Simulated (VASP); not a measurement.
Wanted: the native input for a VASP 6.6.1 run.

```
Task                   : single point
Functional             : PBE
Potentials or basis    : VASP PAW PBE potentials, release 64 (Rh_pv)
Cutoff                 : 520 eV
k mesh                 : 20 × 20 × 14
Occupations            : gaussian, width 0.1 eV
Spin                   : no spin polarisation
Dipole correction      : no
Further INCAR settings : ALGO = Fast; EDIFF = 1e-06; NBANDS = 22
```

The structure of Rh lies in POSCAR:

```
Rh
1.0
    1.8575198799      1.8575198799      0.0000000000
   -1.8575198799      1.8575198799      0.0000000000
    0.0000000000      0.0000000000      3.8988767788
Rh
2
Direct
    0.0000000000      0.0000000000      0.0000000000
    0.5000000000      0.5000000000      0.5000000000
```

This cell differs from its parent crystal: biaxial strain in the a-b plane: -3.0 %.

These files were run (other wordings do the same):

INCAR

```
SYSTEM = Rh
  PREC = Accurate
  ENCUT = 520
  EDIFF = 1E-6
  ISMEAR = 0
  SIGMA = 0.1
  LREAL = .False.
  LASPH = .True.
  NELM = 60
  ALGO = Fast
  ISIF = 2
  LWAVE = .False.
  LCHARG = .False.
  GGA = PE
  NBANDS = 22
```

KPOINTS

```
regular mesh
0
Gamma
  20 20 14
  0 0 0
```

Potentials or basis: VASP PAW PBE potentials, release 64 (Rh_pv).

Launch:

```console
$ cat potpaw_PBE.64/Rh_pv/POTCAR > POTCAR
$ mpirun -np 1 vasp_std > vasp.out
```

Results of the run:

```json
{
 "Pressure": "12.8 GPa",
 "Band gap on the k mesh": "zero (bands 15 and 16 overlap by 2.71 eV)"
}
```

Caveat: the cell differs from its parent crystal (biaxial strain in the a-b plane: -3.0 %); the stress differs along the axes, from 4 to 17 GPa.

Run time: 110 s on 1 thread of Oxide Virtual Turin-like Processor, with other jobs on the host, peak memory 0.29 GiB.
